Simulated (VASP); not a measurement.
# TiSi16 (a cell with a defect) in VASP: relaxation of the atoms with PBE+D3(BJ)

Aim: the relaxation of the atoms of TiSi16 (a cell with a defect) with PBE+D3(BJ).

Program: VASP 6.6.1. These are calculated values, not measurements. Logs are shortened: lines on timing, memory, paths and dates and some standing lists are left out, and cuts for length are marked.

## (1) The cell of the first run

The cell holds a defect, 17 atoms: a = 7.679 Å, b = 7.679 Å, c = 7.679 Å, α = 60.00°, β = 60.00°, γ = 60.00°.

## (2) Relaxation of the atoms, PBE+D3(BJ)

Input file INCAR:

```
PREC = Accurate ; ENCUT = 520
EDIFF = 1E-7 ; ISMEAR = 0
SIGMA = 0.05 ; LREAL = Auto
LASPH = True ; NELM = 80
ALGO = Normal ; ISIF = 2
LWAVE = False ; LCHARG = False
GGA = PE ; IVDW = 12
IBRION = 2 ; NSW = 80
EDIFFG = -0.03
```

Input file KPOINTS:

```
regular mesh
0
Gamma
  2 2 2
```

Input file POSCAR:

```
TiSi16
1.0
    0.0000000000      5.4300000000      5.4300000000
    5.4300000000      0.0000000000      5.4300000000
    5.4300000000      5.4300000000      0.0000000000
Si Ti
16 1
Direct
    0.0000000000      0.0000000000      0.0000000000
    0.1250000000      0.1250000000      0.1250000000
    0.0000000000      0.0000000000      0.5000000000
    0.1250000000      0.1250000000      0.6250000000
    0.0000000000      0.5000000000      0.0000000000
    0.1250000000      0.6250000000      0.1250000000
    0.0000000000      0.5000000000      0.5000000000
    0.1250000000      0.6250000000      0.6250000000
    0.5000000000      0.0000000000      0.0000000000
    0.6250000000      0.1250000000      0.1250000000
    0.5000000000      0.0000000000      0.5000000000
    0.6250000000      0.1250000000      0.6250000000
    0.5000000000      0.5000000000      0.0000000000
    0.6250000000      0.6250000000      0.1250000000
    0.5000000000      0.5000000000      0.5000000000
    0.6250000000      0.6250000000      0.6250000000
    0.7482882000      0.2534917000      0.2511231000
```

Potentials or basis: VASP PAW PBE potentials, release 64 (Si, Ti_sv).

Command:

```console
> cat potpaw_PBE.64/Si/POTCAR potpaw_PBE.64/Ti_sv/POTCAR > POTCAR
> mpirun -np 1 vasp_std > vasp.out
```

OUTCAR:

```text
PREC = Accurate
   ENCUT = 520
   EDIFF = 1E-7
   ISMEAR = 0
   LREAL = Auto
   LASPH = True
   NELM = 80
   ISIF = 2
   GGA = PE
   IVDW = 12
   IBRION = 2
   NSW = 80
   EDIFFG = -0.03
 IVDW          = 12

 ion  position               nearest neighbor table
   1  0.000  0.000  0.000-   2 2.35   4 2.35   6 2.35  10 2.35  17 2.74
   2  0.125  0.125  0.125-   1 2.35   3 2.35   5 2.35   9 2.35  17 2.36
   3  0.000  0.000  0.500-   2 2.35   4 2.35   8 2.35  12 2.35  17 2.72
   4  0.125  0.125  0.625-   1 2.35   3 2.35   7 2.35  11 2.35
   5  0.000  0.500  0.000-   2 2.35   6 2.35   8 2.35  14 2.35  17 2.71
   6  0.125  0.625  0.125-   1 2.35   5 2.35   7 2.35  13 2.35
   7  0.000  0.500  0.500-   4 2.35   6 2.35   8 2.35  16 2.35
   8  0.125  0.625  0.625-   3 2.35   5 2.35   7 2.35  15 2.35
   9  0.500  0.000  0.000-   2 2.35  10 2.35  12 2.35  14 2.35
  10  0.625  0.125  0.125-   1 2.35   9 2.35  11 2.35  13 2.35  17 2.37
  11  0.500  0.000  0.500-   4 2.35  10 2.35  12 2.35  16 2.35  17 2.72
  12  0.625  0.125  0.625-  17 2.34   9 2.35  11 2.35  15 2.35   3 2.35
  13  0.500  0.500  0.000-   6 2.35  10 2.35  14 2.35  16 2.35  17 2.71
  14  0.625  0.625  0.125-  17 2.33   9 2.35  13 2.35  15 2.35   5 2.35
  15  0.500  0.500  0.500-   8 2.35  12 2.35  14 2.35  16 2.35  17 2.69
  16  0.625  0.625  0.625-   7 2.35  11 2.35  13 2.35  15 2.35
  17  0.748  0.253  0.251-  14 2.33  12 2.34   2 2.36  10 2.37  15 2.69   5 2.71  13 2.71   3 2.72
                            11 2.72   1 2.74

  LATTYP: Found a face centered cubic cell.
 ALAT       =    10.8600000000

  Lattice vectors:

 A1 = (   0.0000000000,   5.4300000000,   5.4300000000)
 A2 = (   5.4300000000,   0.0000000000,   5.4300000000)
 A3 = (   5.4300000000,   5.4300000000,   0.0000000000)

Analysis of symmetry for initial positions (statically):
=====================================================================
 Subroutine PRICEL returns:
 Original cell was already a primitive cell.

 Routine SETGRP: Setting up the symmetry group for a
 face centered cubic supercell.

 Subroutine GETGRP returns: Found  1 space group operations
 (whereof  1 operations were pure point group operations)
 out of a pool of 48 trial point group operations.

The static configuration has the point symmetry C_1 .

Analysis of symmetry for dynamics (positions and initial velocities):
=====================================================================
 Subroutine PRICEL returns:
 Original cell was already a primitive cell.

 Routine SETGRP: Setting up the symmetry group for a
 face centered cubic supercell.

 Subroutine GETGRP returns: Found  1 space group operations
 (whereof  1 operations were pure point group operations)
 out of a pool of 48 trial point group operations.

The dynamic configuration has the point symmetry C_1 .
[... 93 lines left out ...]
  0.500000  0.000000  0.500000      1.000000
   k-points           NKPTS =      8   k-points in BZ     NKDIM =      8   number of bands    NBANDS=     47
   number of dos      NEDOS =    301   number of ions     NIONS =     17
   total plane-waves  NPLWV = 216000
   dimension x,y,z NGX =    60 NGY =   60 NGZ =   60
   dimension x,y,z NGXF=   120 NGYF=  120 NGZF=  120
   ions per type =              16   1
   NGX,Y,Z   is equivalent  to a cutoff of  12.99, 12.99, 12.99 a.u.
   NGXF,Y,Z  is equivalent  to a cutoff of  25.98, 25.98, 25.98 a.u.
 SYSTEM =  unknown system
   PREC   = accura    normal or accurate (medium, high low for compatibility)
   ISTART =      0    job   : 0-new  1-cont  2-samecut
   ICHARG =      2    charge: 1-file 2-atom 10-const
   ISPIN  =      1    spin polarized calculation?
   LNONCOLLINEAR =      F non collinear calculations
   LSORBIT =      F    spin-orbit coupling
   LASPH  =      T    aspherical Exc in radial PAW
   ENCUT  =  520.0 eV  38.22 Ry    6.18 a.u.  14.28 14.28 14.28*2*pi/ulx,y,z
   NELM   =     80;   NELMIN=  2; NELMDL= -5     # of ELM steps
   EDIFF  = 0.1E-06   stopping-criterion for ELM
   LREAL  =      T    real-space projection
   EDIFFG = -.3E-01   stopping-criterion for IOM
   NSW    =     80    number of steps for IOM
   IBRION =      2    ionic relax: 0-MD 1-quasi-New 2-CG
   NFREE  =      1    steps in history (QN), initial steepest desc. (CG)
   ISIF   =      2    stress and relaxation
   ISYM   =      2    0-nonsym 1-usesym 2-fastsym
   POTIM  = 0.5000    time-step for ionic-motion
   TEBEG  =    0.0;   TEEND  =   0.0 temperature during run
   PSTRESS=    0.0 pullay stress
   NELECT =      76.0000    total number of electrons
   NUPDOWN=      -1.0000    fix difference up-down
   EMIN   =  10.00;   EMAX   =-10.00  energy-range for DOS
   EFERMI =   0.00;   METHOD = LEGACY
   ISMEAR =     0;   SIGMA  =   0.05  broadening in eV -4-tet -1-fermi 0-gaus
   EFERMI_NEDOS =   21; number of points for ismear=-14 and -15
   IALGO  =     38    algorithm
   IMIX   =      4    mixing-type and parameters
     AMIX     =   0.40;   BMIX     =  1.00
     AMIX_MAG =   1.60;   BMIX_MAG =  1.00
  volume/ion in A,a.u.               =      18.84       127.11
  Fermi-wavevector in a.u.,A,eV,Ry     =   1.013607  1.915439 13.978610  1.027399
  Thomas-Fermi vector in A             =   2.146786
   LORBIT       =      0    0 simple, 1 ext, 2 COOP (PROOUT), +10 PAW based schemes
   GGA     = PE    functional components
   LHFCALC =     F    Hartree Fock is set to
   AEXX    =    0.0000 exact exchange contribution
   IVDW    =    12    specifies the selected vdW correction
   LEPSILON=     F    determine dielectric tensor
   LRPA    =     F    only Hartree local field effects (RPA)
 conjugate gradient relaxation of ions
 non-spin polarized calculation
 Gauss-broadening in eV      SIGMA  =   0.05
  energy-cutoff  :      520.00
  volume of cell :      320.21
 maximum number of plane-waves:      8646
 NGX is ok and might be reduce to    60

--------------------------------------- Ionic step        1  -------------------------------------------

 number of electron      76.0000004 magnetization

 Free energy of the ion-electron system (eV)
  ---------------------------------------------------
  ext. energy  EPLUGINS =         0.00000000
  ---------------------------------------------------
  free energy    TOTEN  =       -91.83476026 eV

  energy without entropy =      -91.79035132  energy(sigma->0) =      -91.81255579

------------------------ aborting loop because EDIFF is reached ----------------------------------------

 Edisp (eV)   -5.83788

 E8    (eV) :    -2.4419
[... 266 lines left out ...]
--------------------------------------- Ionic step        6  -------------------------------------------

 number of electron      75.9999998 magnetization

 Free energy of the ion-electron system (eV)
  ---------------------------------------------------
  ext. energy  EPLUGINS =         0.00000000
  ---------------------------------------------------
  free energy    TOTEN  =       -92.21304971 eV

  energy without entropy =      -92.18854231  energy(sigma->0) =      -92.20079601

 E-fermi :   6.9296     XC(G=0):  -9.7514

 val. band max:        6.8916769116   @ k =   0.0000   0.5000   0.5000
 cond. band min:       6.9594550961   @ k =   0.5000   0.0000   0.0000
 fundamental gap:      0.0677781846
 Fermi energy:         6.9296284419

 k-point     1 :       0.0000    0.0000    0.0000
  band No.  band energies     occupation
      1     -49.8788      2.00000
      2     -26.2532      2.00000
      3     -26.2514      2.00000
      4     -26.2497      2.00000
      5      -5.7211      2.00000
      6      -3.5147      2.00000
[... 437 lines left out ...]
  FREE ENERGIE OF THE ION-ELECTRON SYSTEM (eV)
  ---------------------------------------------------
  free  energy   TOTEN  =       -98.0508709288 eV

  energy  without entropy=      -98.0263635331  energy(sigma->0) =      -98.03861723

 reached required accuracy - stopping structural energy minimisation
```

OSZICAR:

```text
N       E                     dE             d eps       ncg     rms          rms(c)
DAV:   1     0.369458232846E+03    0.36946E+03   -0.31305E+04   760   0.140E+03
DAV:   2    -0.542138771787E+02   -0.42367E+03   -0.40928E+03   890   0.271E+02
DAV:   3    -0.919325812731E+02   -0.37719E+02   -0.36725E+02  1104   0.725E+01
DAV:   4    -0.945447042290E+02   -0.26121E+01   -0.25819E+01  1144   0.163E+01
[... 56 lines left out ...]
DAV:   3    -0.922130609701E+02    0.28789E-04   -0.41274E-04  1018   0.110E-01    0.289E-02
DAV:   4    -0.922130502868E+02    0.10683E-04   -0.57268E-05   952   0.398E-02    0.171E-02
DAV:   5    -0.922130492320E+02    0.10548E-05   -0.18643E-05   953   0.213E-02    0.545E-03
DAV:   6    -0.922130496507E+02   -0.41872E-06   -0.30797E-06   928   0.840E-03    0.299E-03
DAV:   7    -0.922130497058E+02   -0.55055E-07   -0.13503E-07   585   0.191E-03
   6 F= -.98050871E+02 E0= -.98038617E+02  d E =-.861802E-03
```

Wall time 24 min (1 thread of Intel Xeon (Emerald Rapids), shared host); peak memory 0.57 GiB.

Results:

| Quantity | Value |
| --- | --- |
| Free energy | -98.0509 eV |
| Energy gained by relaxing | 22.2 meV/atom |
| Ionic steps | 6 |
| Pressure after relaxing | 0.9 GPa |
| Largest force after relaxing | 0.011 eV/Å |
| Band gap on the k mesh | zero (bands 38 and 39 overlap by 0.43 eV) |
| Dispersion energy per atom | -0.343 eV |

Forces in eV/Å, atoms in the order of the input:
```
Si  -0.011  0.001  0.001
Si   0.001  0.002  0.003
Si   0.003  0.009 -0.002
Si  -0.005  0.002 -0.003
Si   0.005 -0.004  0.006
Si  -0.007 -0.003  0.002
Si   0.000  0.000  0.000
Si   0.002  0.007  0.005
Si  -0.007  0.000 -0.003
Si   0.003 -0.002  0.000
Si   0.004  0.002 -0.009
Si   0.004  0.001 -0.001
Si   0.006 -0.007  0.005
Si   0.003  0.000  0.001
Si   0.005 -0.002  0.002
Si   0.001 -0.005 -0.007
Ti  -0.008  0.000  0.000
```

Step by step:
```tsv
step	energy change (eV)	largest force (eV/Å)	pressure (GPa)
1	0.0000	1.9382	1.88
2	-0.3726	0.3109	0.91
3	-0.3731	0.2301	0.93
4	-0.3774	0.1012	0.93
5	-0.3774	0.0894	0.93
6	-0.3782	0.0108	0.93
```

Final structure:
```
CELL_PARAMETERS angstrom
0.00000 5.43000 5.43000
5.43000 0.00000 5.43000
5.43000 5.43000 0.00000
ATOMIC_POSITIONS crystal
Si 0.00320 0.99687 0.99683
Si 0.13707 0.12102 0.12098
Si 0.00312 0.99681 0.50336
Si 0.12349 0.12946 0.62362
Si 0.00308 0.50351 0.99674
Si 0.12344 0.62368 0.12949
Si 0.00002 0.49996 0.49999
Si 0.12336 0.62361 0.62350
Si 0.49966 0.00070 0.00023
Si 0.62100 0.12107 0.12104
Si 0.49675 0.99683 0.50338
Si 0.62080 0.12087 0.63753
Si 0.49671 0.50353 0.99676
Si 0.62068 0.63794 0.12071
Si 0.49665 0.50345 0.50326
Si 0.62952 0.62363 0.62352
Ti 0.74974 0.25055 0.25018
```

Levels at points of the mesh, in eV from the Fermi level:
| k point | band 33 | band 34 | band 35 | band 36 | band 37 | band 38 | band 39 | band 40 | band 41 | band 42 |
| --- | --- | --- | --- | --- | --- | --- | --- | --- | --- | --- |
| (0.00, 0.00, 0.00) | -1.72 | -0.99 | -0.99 | -0.99 | -0.41 | -0.40 | -0.40 | -0.10 | -0.10 | 0.25 |
| (0.50, 0.00, 0.00) | -1.97 | -1.97 | -1.37 | -1.36 | -0.28 | 0.03 | 0.03 | 0.44 | 0.44 | 0.81 |
| (0.00, 0.50, 0.00) | -1.97 | -1.97 | -1.36 | -1.36 | -0.28 | 0.03 | 0.03 | 0.44 | 0.44 | 0.80 |
| (0.00, 0.00, 0.50) | -1.97 | -1.97 | -1.37 | -1.36 | -0.28 | 0.03 | 0.04 | 0.44 | 0.44 | 0.80 |
| (0.50, 0.50, 0.50) | -1.97 | -1.97 | -1.37 | -1.37 | -0.28 | 0.03 | 0.03 | 0.44 | 0.45 | 0.81 |
| (0.50, 0.50, 0.00) | -2.46 | -2.00 | -2.00 | -1.88 | -0.70 | -0.04 | 0.57 | 0.57 | 1.11 | 1.33 |
| (0.00, 0.50, 0.50) | -2.46 | -2.00 | -2.00 | -1.88 | -0.70 | -0.04 | 0.57 | 0.57 | 1.11 | 1.33 |
| (0.50, 0.00, 0.50) | -2.46 | -2.00 | -2.00 | -1.88 | -0.70 | -0.04 | 0.57 | 0.57 | 1.11 | 1.33 |

Caveat: the k points lie up to 0.50 Å⁻¹ apart.

The gap in the log of VASP goes by the Fermi energy; the results here count the filled bands.